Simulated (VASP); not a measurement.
# SrTiO3 (Pm-3m) in VASP: single point with PBEsol

Aim: the single point of SrTiO3 with PBEsol.

All numbers are computed with VASP 6.6.1; they aren't measurements. Logs are shortened: lines on timing, memory, paths and dates and some standing lists are left out, and cuts for length are marked.

## 1. The cell of the first run

It takes space group Pm-3m (No. 221, cubic). Conventional cell: a = 3.891 Å, b = 3.891 Å, c = 3.891 Å, α = 90.00°, β = 90.00°, γ = 90.00°. Within 3.6 Å of Sr (site symmetry m-3m) lie 12 O at 2.75 Å and 8 Ti at 3.37 Å. Within 2.6 Å of Ti (site symmetry m-3m) lie 6 O at 1.95 Å. Within 2.6 Å of O (site symmetry 4/mmm) lie 2 Ti at 1.95 Å.

## 2. Single point, PBEsol

INCAR reads:

```
SYSTEM = SrTiO3
ALGO     = Normal         ! electronic algorithm
EDIFF    = 1E-6           ! SCF threshold, eV
ENCUT    = 600            ! plane-wave cutoff, eV
GGA      = PS             ! functional
GGA_COMPAT= .FALSE.      
ISIF     = 2              ! what is computed and relaxed
ISMEAR   = -1             ! smearing method
LASPH    = .TRUE.         ! aspherical terms in the spheres
LCHARG   = .FALSE.        ! write CHGCAR
LREAL    = .FALSE.        ! projectors in reciprocal space
LWAVE    = .FALSE.        ! write WAVECAR
NBANDS   = 28             ! bands
NELM     = 120            ! most SCF steps
PREC     = Accurate       ! precision mode
SIGMA    = 0.05           ! smearing width, eV
```

KPOINTS reads:

```
k-points
0
G
  6 6 6
  0 0 0
```

POSCAR reads:

```
SrTiO3
1.0
    3.8914100000      0.0000000000      0.0000000000
    0.0000000000      3.8914100000      0.0000000000
    0.0000000000      0.0000000000      3.8914100000
Sr Ti O
1 1 3
Direct
    0.0000000000      0.0000000000      0.0000000000
    0.5000000000      0.5000000000      0.5000000000
    0.5000000000      0.5000000000      0.0000000000
    0.0000000000      0.5000000000      0.5000000000
    0.5000000000      0.0000000000      0.5000000000
```

Potentials or basis: VASP PAW PBE potentials, release 64 (Sr_sv, Ti_sv, O).

Launch:

```
$ cat potpaw_PBE.64/Sr_sv/POTCAR potpaw_PBE.64/Ti_sv/POTCAR potpaw_PBE.64/O/POTCAR > POTCAR
$ mpirun -np 1 vasp_std > vasp.out
```

OUTCAR:

```text
SYSTEM = SrTiO3
   EDIFF = 1E-6
   ENCUT = 600
   GGA = PS
   ISIF = 2
   ISMEAR = -1
   LASPH = .TRUE.
   LREAL = .FALSE.
   NELM = 120
   PREC = Accurate

 ion  position               nearest neighbor table
   1  0.000  0.000  0.000-   3 2.75   4 2.75   5 2.75   4 2.75   5 2.75   3 2.75   4 2.75   4 2.75
                             3 2.75   5 2.75   5 2.75   3 2.75   2 3.37   2 3.37   2 3.37   2 3.37
   2  0.500  0.500  0.500-   3 1.95   4 1.95   5 1.95   3 1.95   5 1.95   4 1.95   1 3.37   1 3.37
                             1 3.37   1 3.37   1 3.37   1 3.37   1 3.37   1 3.37
   3  0.500  0.500  0.000-   2 1.95   2 1.95   1 2.75   1 2.75   1 2.75   1 2.75
   4  0.000  0.500  0.500-   2 1.95   2 1.95   1 2.75   1 2.75   1 2.75   1 2.75
   5  0.500  0.000  0.500-   2 1.95   2 1.95   1 2.75   1 2.75   1 2.75   1 2.75

  LATTYP: Found a simple cubic cell.
 ALAT       =     3.8914100000

  Lattice vectors:

 A1 = (   3.8914100000,   0.0000000000,   0.0000000000)
 A2 = (   0.0000000000,   3.8914100000,   0.0000000000)
 A3 = (   0.0000000000,   0.0000000000,   3.8914100000)

Analysis of symmetry for initial positions (statically):
=====================================================================
 Subroutine PRICEL returns:
 Original cell was already a primitive cell.

 Routine SETGRP: Setting up the symmetry group for a
 simple cubic supercell.

 Subroutine GETGRP returns: Found 48 space group operations
 (whereof 48 operations were pure point group operations)
 out of a pool of 48 trial point group operations.

The static configuration has the point symmetry O_h .

Analysis of symmetry for dynamics (positions and initial velocities):
=====================================================================
 Subroutine PRICEL returns:
 Original cell was already a primitive cell.

 Routine SETGRP: Setting up the symmetry group for a
 simple cubic supercell.

 Subroutine GETGRP returns: Found 48 space group operations
 (whereof 48 operations were pure point group operations)
 out of a pool of 48 trial point group operations.

The dynamic configuration has the point symmetry O_h .

 Subroutine INISYM returns: Found 48 space group operations
 (whereof 48 operations are pure point group operations),
 and found     1 'primitive' translations

----------------------------------------------------------------------------------------

[... 93 lines left out ...]
   EDIFF  = 0.1E-05   stopping-criterion for ELM
   LREAL  =      F    real-space projection
   EDIFFG = 0.1E-04   stopping-criterion for IOM
   NSW    =      0    number of steps for IOM
   IBRION =     -1    ionic relax: 0-MD 1-quasi-New 2-CG
   NFREE  =      0    steps in history (QN), initial steepest desc. (CG)
   ISIF   =      2    stress and relaxation
   ISYM   =      2    0-nonsym 1-usesym 2-fastsym
   POTIM  = 0.5000    time-step for ionic-motion
   TEBEG  =    0.0;   TEEND  =   0.0 temperature during run
   PSTRESS=    0.0 pullay stress
   NELECT =      40.0000    total number of electrons
   NUPDOWN=      -1.0000    fix difference up-down
   EMIN   =  10.00;   EMAX   =-10.00  energy-range for DOS
   EFERMI =   0.00;   METHOD = LEGACY
   ISMEAR =    -1;   SIGMA  =   0.05  broadening in eV -4-tet -1-fermi 0-gaus
   EFERMI_NEDOS =   21; number of points for ismear=-14 and -15
   IALGO  =     38    algorithm
   IMIX   =      4    mixing-type and parameters
     AMIX     =   0.40;   BMIX     =  1.00
     AMIX_MAG =   1.60;   BMIX_MAG =  1.00
  volume/ion in A,a.u.               =      11.79        79.53
  Fermi-wavevector in a.u.,A,eV,Ry     =   1.438758  2.718859 28.164405  2.070025
  Thomas-Fermi vector in A             =   2.557689
   LORBIT       =      0    0 simple, 1 ext, 2 COOP (PROOUT), +10 PAW based schemes
   GGA     = PS    functional components
   LHFCALC =     F    Hartree Fock is set to
   AEXX    =    0.0000 exact exchange contribution
   IVDW    =     0    specifies the selected vdW correction
   LEPSILON=     F    determine dielectric tensor
   LRPA    =     F    only Hartree local field effects (RPA)
 non-spin polarized calculation
  energy-cutoff  :      600.00
  volume of cell :       58.93
 maximum number of plane-waves:      1984
 NGX is ok and might be reduce to    32

 number of electron      39.9999983 magnetization

 Free energy of the ion-electron system (eV)
  ---------------------------------------------------
  ext. energy  EPLUGINS =         0.00000000
  ---------------------------------------------------
  free energy    TOTEN  =       -42.02102682 eV

  energy without entropy =      -42.02102681  energy(sigma->0) =      -42.02102681

 E-fermi :   5.0291     XC(G=0): -11.5953

 val. band max:        4.1105538927   @ k =   0.5000   0.5000   0.5000
 cond. band min:       5.9296511702   @ k =   0.0000   0.0000   0.0000
 fundamental gap:      1.8190972774
 Fermi energy:         5.0291178205

 k-point     1 :       0.0000    0.0000    0.0000
  band No.  band energies     occupation
      1     -52.0480      2.00000
      2     -28.5026      2.00000
      3     -28.4174      2.00000
      4     -28.4174      2.00000
      5     -28.4174      2.00000
      6     -13.2875      2.00000
[... 609 lines left out ...]
     27      12.6569      0.00000
     28      12.6569      0.00000

------------------------ aborting loop because EDIFF is reached ----------------------------------------

  FORCE on cell =-STRESS in cart. coord.  units (eV):
  Direction    XX          YY          ZZ          XY          YZ          ZX
  --------------------------------------------------------------------------------------
  -------------------------------------------------------------------------------------
  Total        0.1707799      0.1707799      0.1707799     -0.0000000     -0.0000000      0.0000000
  in kB        4.6432946      4.6432946      4.6432946     -0.0000000     -0.0000000      0.0000000
  external PRESSURE =       4.6432946 kB  Pullay stress =       0.0000000 kB

 VOLUME and BASIS-vectors are now :
 -----------------------------------------------------------------------------
  energy-cutoff  :      600.00
  volume of cell :       58.93
      direct lattice vectors                 reciprocal lattice vectors
     3.891410000  0.000000000  0.000000000     0.256976263  0.000000000  0.000000000
     0.000000000  3.891410000  0.000000000     0.000000000  0.256976263  0.000000000
     0.000000000  0.000000000  3.891410000     0.000000000  0.000000000  0.256976263

 POSITION                                       TOTAL-FORCE (eV/Angst)
 -----------------------------------------------------------------------------------
      0.00000      0.00000      0.00000         0.000000      0.000000      0.000000
      1.94571      1.94571      1.94571         0.000000      0.000000      0.000000
      1.94571      1.94571      0.00000         0.000000      0.000000      0.000000
      0.00000      1.94571      1.94571         0.000000      0.000000      0.000000
      1.94571      0.00000      1.94571         0.000000      0.000000      0.000000
 -----------------------------------------------------------------------------------
    total drift:                                0.000000     -0.000000     -0.000000

  FREE ENERGIE OF THE ION-ELECTRON SYSTEM (eV)
  ---------------------------------------------------
  free  energy   TOTEN  =       -42.0210268154 eV

  energy  without entropy=      -42.0210268138  energy(sigma->0) =      -42.02102681
```

OSZICAR:

```text
N       E                     dE             d eps       ncg     rms          rms(c)
DAV:   1     0.462356176590E+03    0.46236E+03   -0.23207E+04  1120   0.176E+03
DAV:   2    -0.181570125465E+01   -0.46417E+03   -0.44468E+03  1220   0.469E+02
DAV:   3    -0.493917215422E+02   -0.47576E+02   -0.47076E+02  1540   0.142E+02
DAV:   4    -0.515659737923E+02   -0.21743E+01   -0.21690E+01  1668   0.266E+01
DAV:   5    -0.516142583221E+02   -0.48285E-01   -0.48271E-01  1508   0.333E+00    0.272E+01
DAV:   6    -0.420867877679E+02    0.95275E+01   -0.47602E+01  1584   0.636E+01    0.153E+01
DAV:   7    -0.421104426245E+02   -0.23655E-01   -0.70799E+00  1448   0.196E+01    0.114E+01
DAV:   8    -0.421302944590E+02   -0.19852E-01   -0.16327E+00  1312   0.135E+01    0.312E+00
DAV:   9    -0.420312364153E+02    0.99058E-01   -0.40300E-01  1316   0.645E+00    0.117E+00
DAV:  10    -0.420279338190E+02    0.33026E-02   -0.10241E-01  1380   0.209E+00    0.798E-01
DAV:  11    -0.420210689795E+02    0.68648E-02   -0.27588E-02  1628   0.166E+00    0.169E-01
DAV:  12    -0.420210528386E+02    0.16141E-04   -0.18457E-03  1316   0.477E-01    0.119E-01
DAV:  13    -0.420210403801E+02    0.12458E-04   -0.80536E-04  1656   0.203E-01    0.615E-02
DAV:  14    -0.420210351514E+02    0.52288E-05   -0.54496E-05  1392   0.574E-02    0.329E-02
DAV:  15    -0.420210280444E+02    0.71069E-05   -0.16145E-05  1612   0.359E-02    0.189E-02
DAV:  16    -0.420210268031E+02    0.12413E-05   -0.15003E-05  1264   0.289E-02    0.214E-03
DAV:  17    -0.420210268154E+02   -0.12347E-07   -0.98766E-07   764   0.886E-03
   1 F= -.42021027E+02 E0= -.42021027E+02  d E =-.166509E-08
```

stdout:

```text
POSCAR found type information on POSCAR SrTiO
 POSCAR found :  3 types and       5 ions
 scaLAPACK will be used
 -----------------------------------------------------------------------------
|                                                                             |
|                                                                             |
|     You enforced a specific xc type in the INCAR file but a different       |
|     I HOPE YOU KNOW WHAT YOU ARE DOING!                                     |
|                                                                             |
 -----------------------------------------------------------------------------

 LDA part: xc-table for (Slater+PW92), standard interpolation
 POSCAR, INCAR and KPOINTS ok, starting setup
 FFT: planning ... GRIDC
 FFT: planning ... GRID_SOFT
 FFT: planning ... GRID
 WAVECAR not read
 entering main loop
```

Wall time 39 s (1 thread of Intel Xeon 8481C, shared host); peak memory 0.2 GiB.

Results:

- Free energy: -42.0210 eV
- Pressure: 0.5 GPa
- Band gap on the k mesh: 1.82 eV (least direct gap 2.17 eV)

Caveat: the PAW data sets were made with another functional, which shifts forces and pressure a little.
